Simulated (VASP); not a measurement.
# TiAl16Cl4 in VASP: single point with PBE+D3(BJ)

Aim: the single point of TiAl16Cl4 with PBE+D3(BJ).

Everything below comes from runs of VASP 6.6.1. Logs are shortened: lines on timing, memory, paths and dates and some standing lists are left out, and cuts for length are marked.

## 1. The cell of the first run

The cell holds a slab with vacuum, 21 atoms: a = 5.632 Å, b = 5.632 Å, c = 27.900 Å, α = 90.00°, β = 90.00°, γ = 90.00°.

## 2. Single point, PBE+D3(BJ)

Input file INCAR:

```
PREC = Accurate ; ENCUT = 520
EDIFF = 1E-7 ; ISMEAR = 0
SIGMA = 0.1 ; LREAL = Auto
LASPH = T ; NELM = 100
ALGO = Normal ; ISIF = 2
LWAVE = F ; LCHARG = F
LDIPOL = T ; IDIPOL = 3
DIPOL = 0.5 0.5 0.478 ; GGA = PE
IVDW = 12 ; NBANDS = 60
```

Input file KPOINTS:

```
Automatic mesh
0
Gamma
  5 5 1
```

Input file POSCAR:

```
TiAl16Cl4
1.0
    5.6324246406      0.0000000000      0.0000000000
    0.0000000000      5.6324246406      0.0000000000
    0.0000000000      0.0000000000     27.8996923993
Al Cl Ti
16 4 1
Direct
    0.2500000000      0.2500000000      0.3046628571
    0.2500000000      0.7500000000      0.3046628571
    0.7500000000      0.2500000000      0.3046628571
    0.7500000000      0.7500000000      0.3046628571
    0.5000000000      0.5000000000      0.3760386559
    0.5000000000      0.0000000000      0.3760386559
    0.0000000000      0.5000000000      0.3760386559
    0.0000000000      0.0000000000      0.3760386559
    0.7496476534      0.7496574912      0.4506211741
    0.7496307509      0.2503818659      0.4503846056
    0.2503661133      0.7496495289      0.4503842099
    0.2503572483      0.2503643381      0.4505966687
    0.0001185367      0.0001236330      0.5242112797
   -0.0000282950      0.5000624333      0.5244988439
    0.5000331121     -0.0000467558      0.5245013154
    0.4998949977      0.4998668211      0.5246404356
    0.2156028799      0.2173065564      0.6371535733
   -0.2215998070     -0.2205131988      0.6367809609
    0.2236113823     -0.2301656357      0.7288132537
   -0.2319015730      0.2247163004      0.7288656390
   -0.0035698849     -0.0020409899      0.6850739768
```

Potentials or basis: VASP PAW PBE potentials, release 64 (Al, Cl, Ti_sv).

Command:

```console
$ cat potpaw_PBE.64/Al/POTCAR potpaw_PBE.64/Cl/POTCAR potpaw_PBE.64/Ti_sv/POTCAR > POTCAR
$ mpirun -np 1 vasp_std > vasp.out
```

OUTCAR:

```text
PREC = Accurate
   ENCUT = 520
   EDIFF = 1E-7
   ISMEAR = 0
   LREAL = Auto
   LASPH = T
   NELM = 100
   ISIF = 2
   GGA = PE
   IVDW = 12
 IVDW          = 12

 ion  position               nearest neighbor table
   1  0.250  0.250  0.305-   2 2.82   3 2.82   2 2.82   3 2.82   7 2.82   8 2.82   5 2.82   6 2.82

   2  0.250  0.750  0.305-   1 2.82   4 2.82   1 2.82   4 2.82   7 2.82   8 2.82   5 2.82   6 2.82

   3  0.750  0.250  0.305-   1 2.82   4 2.82   4 2.82   1 2.82   7 2.82   8 2.82   5 2.82   6 2.82
[... 27 lines left out ...]
  17  0.216  0.217  0.637-  21 2.20
  18  0.778  0.779  0.637-  21 2.20
  19  0.224  0.770  0.729-  21 2.19
  20  0.768  0.225  0.729-  21 2.19
  21  0.996  0.998  0.685-  19 2.19  20 2.19  18 2.20  17 2.20

  LATTYP: Found a simple tetragonal cell.
 ALAT       =     5.6324246406
 C/A-ratio  =     4.9534071345

  Lattice vectors:

 A1 = (   5.6324246406,   0.0000000000,   0.0000000000)
 A2 = (   0.0000000000,   5.6324246406,   0.0000000000)
 A3 = (   0.0000000000,   0.0000000000,  27.8996923993)

Analysis of symmetry for initial positions (statically):
=====================================================================
 Subroutine PRICEL returns:
 Original cell was already a primitive cell.

 Routine SETGRP: Setting up the symmetry group for a
 simple tetragonal supercell.

 Subroutine GETGRP returns: Found  1 space group operations
 (whereof  1 operations were pure point group operations)
 out of a pool of 16 trial point group operations.

The static configuration has the point symmetry C_1 .

Analysis of symmetry for dynamics (positions and initial velocities):
=====================================================================
 Subroutine PRICEL returns:
 Original cell was already a primitive cell.

 Routine SETGRP: Setting up the symmetry group for a
 simple tetragonal supercell.

 Subroutine GETGRP returns: Found  1 space group operations
 (whereof  1 operations were pure point group operations)
 out of a pool of 16 trial point group operations.

The dynamic configuration has the point symmetry C_1 .

 Subroutine INISYM returns: Found  1 space group operations
 (whereof  1 operations are pure point group operations),
 and found     1 'primitive' translations

----------------------------------------------------------------------------------------

                                     Primitive cell

  volume of cell :     885.0956

[... 128 lines left out ...]
   EFERMI =   0.00;   METHOD = LEGACY
   ISMEAR =     0;   SIGMA  =   0.10  broadening in eV -4-tet -1-fermi 0-gaus
   EFERMI_NEDOS =   21; number of points for ismear=-14 and -15
   IALGO  =     38    algorithm
   IMIX   =      4    mixing-type and parameters
     AMIX     =   0.40;   BMIX     =  1.00
     AMIX_MAG =   1.60;   BMIX_MAG =  1.00
  volume/ion in A,a.u.               =      42.15       284.42
  Fermi-wavevector in a.u.,A,eV,Ry     =   0.758413  1.433192  7.825935  0.575190
  Thomas-Fermi vector in A             =   1.856978
   LORBIT       =      0    0 simple, 1 ext, 2 COOP (PROOUT), +10 PAW based schemes
   GGA     = PE    functional components
   LHFCALC =     F    Hartree Fock is set to
   AEXX    =    0.0000 exact exchange contribution
   IVDW    =    12    specifies the selected vdW correction
   LEPSILON=     F    determine dielectric tensor
   LRPA    =     F    only Hartree local field effects (RPA)
 non-spin polarized calculation
 Gauss-broadening in eV      SIGMA  =   0.10
  energy-cutoff  :      520.00
  volume of cell :      885.10
 maximum number of plane-waves:     23875
 NGX is ok and might be reduce to    42

 dipolmoment           0.000000      0.000000     -0.037800 electrons x Angstroem

 number of electron      88.0000002 magnetization

 dipolmoment           0.000000      0.000000      0.095470 electrons x Angstroem

 Free energy of the ion-electron system (eV)
  ---------------------------------------------------
  ext. energy  EPLUGINS =         0.00000000
  ---------------------------------------------------
  free energy    TOTEN  =       -79.30673174 eV

  energy without entropy =      -79.24534144  energy(sigma->0) =      -79.27603659

 E-fermi :   0.3126     XC(G=0):  -5.0000

 val. band max:        0.3062538768   @ k =   0.0000   0.0000   0.0000
 cond. band min:       0.3490671019   @ k =   0.0000   0.0000   0.0000
 fundamental gap:      0.0428132251
 Fermi energy:         0.3126234067

 k-point     1 :       0.0000    0.0000    0.0000
  band No.  band energies     occupation
      1     -58.6398      2.00000
      2     -34.9262      2.00000
      3     -34.9013      2.00000
      4     -34.8898      2.00000
      5     -15.9909      2.00000
      6     -15.6742      2.00000
[... 756 lines left out ...]
     55       2.2331      0.00000
     56       2.3438      0.00000
 [bands above 56 left out]

------------------------ aborting loop because EDIFF is reached ----------------------------------------

 vacuum level on the upper side and lower side of the slab       (xc-potential included)         0.215        -0.300

 Edisp (eV)   -4.83760

 E8    (eV) :    -2.1665

  FORCE on cell =-STRESS in cart. coord.  units (eV):
  Direction    XX          YY          ZZ          XY          YZ          ZX
  --------------------------------------------------------------------------------------
  -------------------------------------------------------------------------------------
  Total      -8.60384    -8.60105     1.87915     0.00325     0.00374     0.01150
  in kB     -15.57444   -15.56940     3.40159     0.00589     0.00677     0.02081
  external pressure =       -9.25 kB  Pullay stress =        0.00 kB

 VOLUME and BASIS-vectors are now :
 -----------------------------------------------------------------------------
  energy-cutoff  :      520.00
  volume of cell :      885.10
      direct lattice vectors                 reciprocal lattice vectors
     5.632424641  0.000000000  0.000000000     0.177543432  0.000000000  0.000000000
     0.000000000  5.632424641  0.000000000     0.000000000  0.177543432  0.000000000
     0.000000000  0.000000000 27.899692399     0.000000000  0.000000000  0.035842689

 POSITION                                       TOTAL-FORCE (eV/Angst)
 -----------------------------------------------------------------------------------
      1.40811      1.40811      8.50000        -0.001489     -0.001556     -0.243868
      1.40811      4.22432      8.50000        -0.002686      0.002792     -0.256662
      4.22432      1.40811      8.50000         0.002793     -0.002633     -0.256611
      4.22432      4.22432      8.50000         0.002930      0.002821     -0.243965
      2.81621      2.81621     10.49136         0.000493      0.000581      0.240088
      2.81621      0.00000     10.49136         0.000500      0.000507      0.248311
[... 13 lines left out ...]
      4.32626      1.26570     20.33513         0.005388     -0.002864     -0.005536
      5.61232      5.62093     19.11335        -0.004615     -0.007624      0.006548
 -----------------------------------------------------------------------------------
    total drift:                               -0.006100     -0.006531      0.002107

  FREE ENERGIE OF THE ION-ELECTRON SYSTEM (eV)
  ---------------------------------------------------
  free  energy   TOTEN  =       -84.1443360451 eV

  energy  without entropy=      -84.0829457392  energy(sigma->0) =      -84.11364089

 vacuum level on the upper side and lower side of the slab         5.139         4.608
```

OSZICAR:

```text
N       E                     dE             d eps       ncg     rms          rms(c)
DAV:   1     0.494079462636E+03    0.49408E+03   -0.31970E+04  1696   0.112E+03
DAV:   2    -0.423062982696E+01   -0.49831E+03   -0.48060E+03  2056   0.220E+02
DAV:   3    -0.812260163138E+02   -0.76995E+02   -0.74522E+02  2316   0.744E+01
[... 32 lines left out ...]
DAV:  36    -0.793067309520E+02   -0.10382E-05   -0.22763E-08  1008   0.487E-04    0.374E-04
DAV:  37    -0.793067314842E+02   -0.53214E-06   -0.40599E-08  1064   0.565E-04    0.197E-04
DAV:  38    -0.793067316021E+02   -0.11792E-06   -0.83664E-09   960   0.328E-04    0.233E-04
DAV:  39    -0.793067317104E+02   -0.10829E-06   -0.51798E-09   928   0.350E-04    0.137E-04
DAV:  40    -0.793067317416E+02   -0.31242E-07   -0.10992E-09   864   0.165E-04
   1 F= -.84144336E+02 E0= -.84113641E+02  d E =-.613903E-01
```

stdout:

```text
POSCAR found type information on POSCAR AlClTi
 POSCAR found :  3 types and      21 ions
 scaLAPACK will be used
 LDA part: xc-table for (Slater+PW92), standard interpolation
 POSCAR, INCAR and KPOINTS ok, starting setup
 FFT: planning ... GRIDC
 FFT: planning ... GRID_SOFT
 FFT: planning ... GRID
 WAVECAR not read
 entering main loop
```

Run time: 23 min. Hardware: 1 thread of Intel Xeon 6975P-C (Granite Rapids), shared host; peak memory 0.98 GiB.

Results:

- Free energy: -84.1443 eV
- Largest force: 0.267 eV/Å
- Band gap on the k mesh: zero (bands 44 and 45 overlap by 0.77 eV)
- Dispersion energy per atom: -0.230 eV

Forces in eV/Å, atoms in the order of the input:
```
Al  -0.001 -0.002 -0.244
Al  -0.003  0.003 -0.257
Al   0.003 -0.003 -0.257
Al   0.003  0.003 -0.244
Al   0.000  0.001  0.240
Al   0.001  0.001  0.248
Al   0.000  0.001  0.248
Al   0.000  0.000  0.267
Al  -0.002 -0.002  0.007
Al   0.000  0.000 -0.005
Al   0.000  0.000 -0.006
Al   0.002  0.003  0.007
Al   0.001  0.000 -0.005
Al   0.000  0.002 -0.002
Al   0.001  0.001 -0.003
Al  -0.001 -0.001  0.001
Cl  -0.002 -0.002  0.002
Cl   0.000  0.001  0.005
Cl  -0.003  0.005 -0.004
Cl   0.005 -0.003 -0.006
Ti  -0.005 -0.008  0.007
```

Levels at points of the mesh, in eV from the Fermi level:
| k point | band 42 | band 43 | band 44 | band 45 | band 46 | band 47 | band 48 | band 49 |
| --- | --- | --- | --- | --- | --- | --- | --- | --- |
| (0.00, 0.00, 0.00) | -0.97 | -0.90 | -0.06 | -0.02 | -0.01 | 0.04 | 0.21 | 0.32 |

The gap in the log of VASP goes by the Fermi energy; the results here count the filled bands.